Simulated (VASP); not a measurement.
Wanted: the native input for a VASP 6.6.1 run.

```
Task                   : relaxation of cell and atoms
Functional             : PBE
Potentials or basis    : VASP PAW PBE potentials, release 64 (N, Al, V_sv)
Cutoff                 : 600 eV
k mesh                 : 3 × 3 × 2, shifted
Occupations            : gaussian, width 0.1 eV
Spin                   : no spin polarisation
Dipole correction      : no
Further INCAR settings : LREAL = Auto; ALGO = Normal; EDIFF = 1e-06; ISYM = 0; IBRION = 2; EDIFFG = -0.04; NSW = 70; ISIF = 3
```

The structure of Al4VN5 lies in POSCAR:

```
Al4VN5
1.0
    1.8951200000      1.8951200000      3.7902400000
   -1.8951200000     -1.8951200000      3.7902400000
    5.6853600000     -3.7902400000      1.8951200000
N Al V
10 8 2
Direct
    0.9510546504      0.7494483584      0.6002917405
    0.8507832493      0.2472167492      0.7986693208
    0.3606595681      0.7524237456      0.7964245735
    0.7535977399      0.7375007792      0.0000168042
    0.1572962115      0.7474316368      0.1991583642
    0.0548974612      0.2478994752      0.3983978333
    0.5497573997      0.7498231905      0.4082452467
    0.4513481374      0.2516552413      0.5959220029
    0.2462353438      0.2545144351      0.0006239135
    0.6405167477      0.2432752944      0.2046666254
    0.1027136009      0.4947141465      0.8032510386
    0.5911494976      0.0022055501      0.8017255772
    0.9982426413      0.0084609510      0.0002295418
    0.4004189350      0.9994281942      0.2039780881
    0.2948338453      0.5050543115      0.4043518321
    0.8017500540      0.9985205510      0.3987906542
    0.4980397069      0.4990751319      0.0018575896
    0.9079391221      0.4947862492      0.1977202083
    0.1969766177      0.9944422452      0.6070352636
    0.6952059818      0.5048732428      0.6010981662
```

The input as run:

INCAR

```
SYSTEM = Al4VN5
ALGO = Normal
EDIFF = 1E-6
EDIFFG = -0.04
ENCUT = 600
GGA = PE
IBRION = 2
ISIF = 3
ISMEAR = 0
ISYM = 0
LASPH = .True.
LCHARG = .False.
LREAL = Auto
LWAVE = .False.
NELM = 60
NSW = 70
PREC = Accurate
SIGMA = 0.1
```

KPOINTS

```
Automatic mesh
0
Gamma
  3 3 2
  0 0 0.5
```

Potentials or basis: VASP PAW PBE potentials, release 64 (N, Al, V_sv).

Run with:

```console
$ cat potpaw_PBE.64/N/POTCAR potpaw_PBE.64/Al/POTCAR potpaw_PBE.64/V_sv/POTCAR > POTCAR
$ mpirun -np 1 vasp_std > vasp.out
```

Results of the run:

```yaml
Relaxed_volume: 8.54 Å³/atom
Relaxed_cell: a = 4.973 Å, b = 4.973 Å, c = 7.732 Å, α = 83.86°, β = 71.24°, γ = 70.58°
Space_group_after_relaxing_to_0.1_Å: C2/m (No. 12)
Energy_gained_by_relaxing: 486.4 meV/atom
Ionic_steps: 36
Pressure_after_relaxing: 0.2 GPa
Largest_force_after_relaxing: 0.036 eV/Å
Band_gap_on_the_k_mesh: zero (bands 50 and 51 overlap by 0.82 eV)
```

Caveat: the k points lie up to 0.47 Å⁻¹ apart in the final cell, too coarse for converged energies and pressures of a metal; the volume moved by over 15 % at a fixed basis, so the end points are rough; the run has no spin polarisation.

It took 62 min on 1 thread of AMD EPYC 7R13 Processor (Zen 3), with other jobs on the host, peak memory 0.33 GiB.
